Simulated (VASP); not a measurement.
# RbHN2 (R-3m) in VASP: further runs, part 2 of 2

VASP 6.6.1.

## Step 3: Single point, PBE

Input file INCAR:

```
SYSTEM = RbHN2
PREC = Accurate
ENCUT = 600
EDIFF = 1E-6
ISMEAR = 0
SIGMA = 0.005
LREAL = .False.
LASPH = .True.
NELM = 120
ALGO = Normal
ISIF = 2
LWAVE = .False.
LCHARG = .False.
GGA = PE
NBANDS = 18
GGA_COMPAT = .False.
```

Input file KPOINTS:

```
Automatic mesh
0
Gamma
  6 6 6
  0 0 0
```

Input file POSCAR:

```
RbHN2
1.0
    1.7190090000      2.9774110000      0.0000000000
   -1.7190090000      2.9774110000      0.0000000000
   -1.7190090000      0.9924670000      5.6822520000
N H Rb
2 1 1
Direct
    0.2361000000      0.5278000000      0.7083000000
    0.7639000000      0.4722000000      0.2917000000
    0.5000000000      0.0000000000      0.5000000000
    0.0000000000      0.0000000000      0.0000000000
```

Potentials or basis: VASP PAW PBE potentials, release 64 (N, H, Rb_sv).

Launch:

```bash
> cat potpaw_PBE.64/N/POTCAR potpaw_PBE.64/H/POTCAR potpaw_PBE.64/Rb_sv/POTCAR > POTCAR
> mpirun -np 1 vasp_std > vasp.out
```

OUTCAR:

```text
SYSTEM = RbHN2
   PREC = Accurate
   ENCUT = 600
   EDIFF = 1E-6
   ISMEAR = 0
   LREAL = .False.
   LASPH = .True.
   NELM = 120
   ISIF = 2
   GGA = PE

 ion  position               nearest neighbor table
   1  0.236  0.528  0.708-   4 2.59   4 2.59   4 2.59
   2  0.764  0.472  0.292-   4 2.59   4 2.59   4 2.59
   3  0.500  0.000  0.500-
   4  0.000  0.000  0.000-   1 2.59   2 2.59   2 2.59   1 2.59   2 2.59   1 2.59

  LATTYP: Found a trigonal (rhomboedric) cell.
 ALAT       =     6.0189675593
 COS(alpha) =     0.8368668240

  Lattice vectors:

 A1 = (   1.7190090000,   0.9924670000,   5.6822520000)
 A2 = (  -1.7190090000,   0.9924670000,   5.6822520000)
 A3 = (   0.0000000000,  -1.9849440000,   5.6822520000)

Analysis of symmetry for initial positions (statically):
=====================================================================
 Subroutine PRICEL returns:
 Original cell was already a primitive cell.

 Routine SETGRP: Setting up the symmetry group for a
 trigonal (rhombohedral) supercell.

 Subroutine GETGRP returns: Found 12 space group operations
 (whereof 12 operations were pure point group operations)
 out of a pool of 12 trial point group operations.

The static configuration has the point symmetry D_3d.

Analysis of symmetry for dynamics (positions and initial velocities):
=====================================================================
 Subroutine PRICEL returns:
 Original cell was already a primitive cell.

 Routine SETGRP: Setting up the symmetry group for a
 trigonal (rhombohedral) supercell.

 Subroutine GETGRP returns: Found 12 space group operations
 (whereof 12 operations were pure point group operations)
 out of a pool of 12 trial point group operations.

The dynamic configuration has the point symmetry D_3d.

 Subroutine INISYM returns: Found 12 space group operations
 (whereof 12 operations are pure point group operations),
 and found     1 'primitive' translations

----------------------------------------------------------------------------------------

                                     Primitive cell

  volume of cell :      58.1658

  direct lattice vectors                    reciprocal lattice vectors
     1.719009000  2.977411000  0.000000000     0.290865260  0.167931132  0.058662286
    -1.719009000  2.977411000  0.000000000    -0.290865260  0.167931132 -0.117324277
    -1.719009000  0.992467000  5.682252000     0.000000000  0.000000000  0.175986563

  length of vectors
     3.438018064  3.438018064  6.018967559     0.340946812  0.355764600  0.175986563

  position of ions in fractional coordinates (direct lattice)
     0.236100000  0.527800000  0.708300000
     0.763900000  0.472200000  0.291700000
     0.500000000  0.000000000  0.500000000
     0.000000000  0.000000000  0.000000000

  ion indices of the primitive-cell ions
   primitive index   ion index
                 1           1
                 2           2
                 3           3
                 4           4

----------------------------------------------------------------------------------------

 KPOINTS: Automatic mesh

Automatic generation of k-mesh.
 Grid dimensions read from file:
 generate k-points for:    6    6    6

 Generating k-lattice:

  Cartesian coordinates                     Fractional coordinates (reciprocal lattice)
     0.048477543  0.027988522  0.009777048     0.166666667  0.000000000  0.000000000
    -0.048477543  0.027988522 -0.019554046     0.000000000  0.166666667  0.000000000
     0.000000000  0.000000000  0.029331094     0.000000000  0.000000000  0.166666667

  Length of vectors
     0.056824469  0.059294100  0.029331094

  Shift w.r.t. Gamma in fractional coordinates (k-lattice)
     0.000000000  0.000000000  0.000000000

 Subroutine IBZKPT returns following result:
 ===========================================

 Found     32 irreducible k-points:

 Following reciprocal coordinates:
            Coordinates               Weight
  0.000000  0.000000  0.000000      1.000000
  0.166667  0.000000  0.000000      6.000000
  0.333333  0.000000  0.000000      6.000000
  0.500000  0.000000  0.000000      3.000000
  0.000000  0.166667  0.000000      6.000000
  0.333333  0.166667 -0.000000      6.000000
[... 16 lines left out ...]
 -0.166667  0.500000  0.166667     12.000000
 -0.000000 -0.333333  0.166667      6.000000
 [... further k-points ...]
   k-points           NKPTS =     32   k-points in BZ     NKDIM =     32   number of bands    NBANDS=     18
   number of dos      NEDOS =    301   number of ions     NIONS =      4
   total plane-waves  NPLWV =  37632
   dimension x,y,z NGX =    28 NGY =   28 NGZ =   48
   dimension x,y,z NGXF=    56 NGYF=   56 NGZF=   96
   ions per type =               2   1   1
   NGX,Y,Z   is equivalent  to a cutoff of  13.54, 13.54, 13.26 a.u.
   NGXF,Y,Z  is equivalent  to a cutoff of  27.08, 27.08, 26.52 a.u.
 SYSTEM =  RbHN2
   PREC   = accura    normal or accurate (medium, high low for compatibility)
   ISTART =      0    job   : 0-new  1-cont  2-samecut
   ICHARG =      2    charge: 1-file 2-atom 10-const
   ISPIN  =      1    spin polarized calculation?
   LNONCOLLINEAR =      F non collinear calculations
   LSORBIT =      F    spin-orbit coupling
   LASPH  =      T    aspherical Exc in radial PAW
   ENCUT  =  600.0 eV  44.10 Ry    6.64 a.u.   6.87  6.87 12.02*2*pi/ulx,y,z
   NELM   =    120;   NELMIN=  2; NELMDL= -5     # of ELM steps
   EDIFF  = 0.1E-05   stopping-criterion for ELM
   LREAL  =      F    real-space projection
   EDIFFG = 0.1E-04   stopping-criterion for IOM
   NSW    =      0    number of steps for IOM
   IBRION =     -1    ionic relax: 0-MD 1-quasi-New 2-CG
   NFREE  =      0    steps in history (QN), initial steepest desc. (CG)
   ISIF   =      2    stress and relaxation
   ISYM   =      2    0-nonsym 1-usesym 2-fastsym
   POTIM  = 0.5000    time-step for ionic-motion
   TEBEG  =    0.0;   TEEND  =   0.0 temperature during run
   PSTRESS=    0.0 pullay stress
   NELECT =      20.0000    total number of electrons
   NUPDOWN=      -1.0000    fix difference up-down
   EMIN   =  10.00;   EMAX   =-10.00  energy-range for DOS
   EFERMI =   0.00;   METHOD = LEGACY
   ISMEAR =     0;   SIGMA  =   0.01  broadening in eV -4-tet -1-fermi 0-gaus
   EFERMI_NEDOS =   21; number of points for ismear=-14 and -15
   IALGO  =     38    algorithm
   IMIX   =      4    mixing-type and parameters
     AMIX     =   0.40;   BMIX     =  1.00
     AMIX_MAG =   1.60;   BMIX_MAG =  1.00
  volume/ion in A,a.u.               =      14.54        98.13
  Fermi-wavevector in a.u.,A,eV,Ry     =   1.146909  2.167344 17.897112  1.315401
  Thomas-Fermi vector in A             =   2.283591
   LORBIT       =      0    0 simple, 1 ext, 2 COOP (PROOUT), +10 PAW based schemes
   GGA     = PE    functional components
   LHFCALC =     F    Hartree Fock is set to
   AEXX    =    0.0000 exact exchange contribution
   IVDW    =     0    specifies the selected vdW correction
   LEPSILON=     F    determine dielectric tensor
   LRPA    =     F    only Hartree local field effects (RPA)
 non-spin polarized calculation
 Gauss-broadening in eV      SIGMA  =   0.01
  energy-cutoff  :      600.00
  volume of cell :       58.17
 maximum number of plane-waves:      1952
   NGX = 13   NGY = 13   NGZ = 25

 number of electron      19.9999999 magnetization

 Free energy of the ion-electron system (eV)
  ---------------------------------------------------
  ext. energy  EPLUGINS =         0.00000000
  ---------------------------------------------------
  free energy    TOTEN  =        -9.51332466 eV

  energy without entropy =       -9.51307879  energy(sigma->0) =       -9.51320172

 E-fermi :   0.0569     XC(G=0):  -9.3737

 val. band max:        0.0334222975   @ k =  -0.0000  -0.3333   0.1667
 cond. band min:       0.0585654250   @ k =   0.5000   0.1667   0.0000
 fundamental gap:      0.0251431275
 Fermi energy:         0.0568988796

 k-point     1 :       0.0000    0.0000    0.0000
  band No.  band energies     occupation
      1     -25.4468      2.00000
      2     -12.8603      2.00000
      3     -12.4640      2.00000
      4      -8.6712      2.00000
      5      -8.6712      2.00000
      6      -7.9429      2.00000
[... 481 lines left out ...]
      5      -9.0530      2.00000
      6      -8.6287      2.00000
[... 10 lines left out ...]
     17      11.6651      0.00000
     18      11.8056      0.00000

 [... further k-points ...]

------------------------ aborting loop because EDIFF is reached ----------------------------------------

  FORCE on cell =-STRESS in cart. coord.  units (eV):
  Direction    XX          YY          ZZ          XY          YZ          ZX
  --------------------------------------------------------------------------------------
  -------------------------------------------------------------------------------------
  Total        0.3773884      0.3773884     -2.4915117      0.0000000      0.0000015     -0.0000000
  in kB       10.3951733     10.3951739    -68.6287501      0.0000000      0.0000403     -0.0000000
  external PRESSURE =     -15.9461343 kB  Pullay stress =       0.0000000 kB

 VOLUME and BASIS-vectors are now :
 -----------------------------------------------------------------------------
  energy-cutoff  :      600.00
  volume of cell :       58.17
      direct lattice vectors                 reciprocal lattice vectors
     1.719009000  2.977411000  0.000000000     0.290865260  0.167931132  0.058662286
    -1.719009000  2.977411000  0.000000000    -0.290865260  0.167931132 -0.117324277
    -1.719009000  0.992467000  5.682252000     0.000000000  0.000000000  0.175986563

 POSITION                                       TOTAL-FORCE (eV/Angst)
 -----------------------------------------------------------------------------------
     -1.71901      2.97741      4.02474        -0.000000      0.000001     -2.276864
      0.00000      3.96988      1.65751         0.000000     -0.000001      2.276864
      0.00000      1.98494      2.84113         0.000000     -0.000000      0.000000
      0.00000      0.00000      0.00000         0.000000      0.000000      0.000000
 -----------------------------------------------------------------------------------
    total drift:                               -0.000000      0.000000      0.000000

  FREE ENERGIE OF THE ION-ELECTRON SYSTEM (eV)
  ---------------------------------------------------
  free  energy   TOTEN  =        -9.5133246566 eV

  energy  without entropy=       -9.5130787924  energy(sigma->0) =       -9.51320172
```

Run time: 30 s. Hardware: 1 thread of Intel Xeon (Emerald Rapids), shared host; peak memory 0.21 GiB.

Results:

| Quantity | Value |
| --- | --- |
| Free energy | -9.5133 eV |
| Pressure | -1.6 GPa |
| Largest force | 2.277 eV/Å |
| Band gap on the k mesh | zero (bands 10 and 11 overlap by 0.50 eV) |

Forces on the atoms (eV/Å):
```
N    0.000  0.000 -2.277
N    0.000  0.000  2.277
H    0.000  0.000  0.000
Rb   0.000  0.000  0.000
```

Levels at points of the mesh, in eV from the Fermi level:
| k point | band 6 | band 7 | band 8 | band 9 | band 10 | band 11 | band 12 | band 13 | band 14 | band 15 |
| --- | --- | --- | --- | --- | --- | --- | --- | --- | --- | --- |
| (0.00, 0.00, 0.00) | -8.00 | -2.74 | -0.25 | -0.25 | 0.43 | 0.43 | 0.57 | 1.80 | 6.86 | 9.03 |
| (0.50, 0.00, 0.00) | -8.86 | -2.53 | -1.87 | -0.86 | -0.69 | 0.48 | 0.59 | 2.83 | 5.93 | 10.21 |
| (0.00, 0.50, 0.00) | -8.79 | -3.22 | -0.71 | -0.47 | -0.19 | -0.06 | 0.19 | 2.35 | 5.62 | 10.52 |
| (0.00, 0.00, 0.50) | -8.28 | -2.21 | -0.44 | -0.05 | -0.05 | 0.22 | 0.22 | 2.47 | 6.67 | 8.36 |

Caveat: the stress differs along the axes, from -7 to 1 GPa; forces of over 1 eV/Å act on the atoms, so gaps and moduli don't describe the material at rest.

The gap in the log of VASP goes by the Fermi energy; the results here count the filled bands.